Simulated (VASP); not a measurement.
Here is a VASP 6.6.1 calculation.

File POSCAR:

```
HgTe
1.0
    4.5233860690      0.0000000000      0.0000000000
   -2.2616930345      3.9173672468      0.0000000000
    0.0000000000      0.0000000000     10.2529969844
Hg Te
3 3
Direct
    0.3486036533      0.3486036533      0.0000000000
    0.0000000000      0.6513963467      0.6666666667
    0.6513963467      0.0000000000      0.3333333333
    0.4563114311      0.4563114311      0.5000000000
    0.0000000000      0.5436885689      0.1666666667
    0.5436885689      0.0000000000      0.8333333333
```

INCAR.step1

```
PREC = Accurate
ENCUT = 520
EDIFF = 1E-6
ISMEAR = 0
SIGMA = 0.02
LREAL = False
LASPH = True
NELM = 60
ALGO = Normal
ISIF = 2
LWAVE = False
LCHARG = True
GGA = PE
IVDW = 12
NBANDS = 36
LUSENCCL = False
```

KPOINTS.step1

```
regular mesh
0
Gamma
  12 12 4
```

File INCAR.step2:

```
PREC = Accurate
ENCUT = 520
EDIFF = 1E-6
ISMEAR = -5
SIGMA = 0.02
LREAL = False
LASPH = True
NELM = 60
ALGO = Normal
ISIF = 2
LWAVE = False
LCHARG = False
GGA = PE
IVDW = 12
LORBIT = 11
NBANDS = 36
NEDOS = 2001
ICHARG = 11
LUSENCCL = False
```

KPOINTS.step2

```
regular mesh
0
Gamma
  18 18 6
```

Potentials or basis: VASP PAW PBE potentials, release 64 (Hg, Te).

Launch:

```sh
$ cat potpaw_PBE.64/Hg/POTCAR potpaw_PBE.64/Te/POTCAR > POTCAR
$ cp INCAR.step1 INCAR
$ cp KPOINTS.step1 KPOINTS
$ mpirun -np 1 vasp_std > vasp.out
$ cp INCAR.step2 INCAR
$ cp KPOINTS.step2 KPOINTS
$ mpirun -np 1 vasp_std > vasp.out
```

What does it give for the dispersion energy per atom?

-0.413 eV.

The VASP run behind this (6 atoms in its input) took 14 min on one NVIDIA H100 GPU, with one MPI rank of Intel Xeon Platinum 8481C (Sapphire Rapids). The host and GPU were shared with other jobs, which can slow a run.
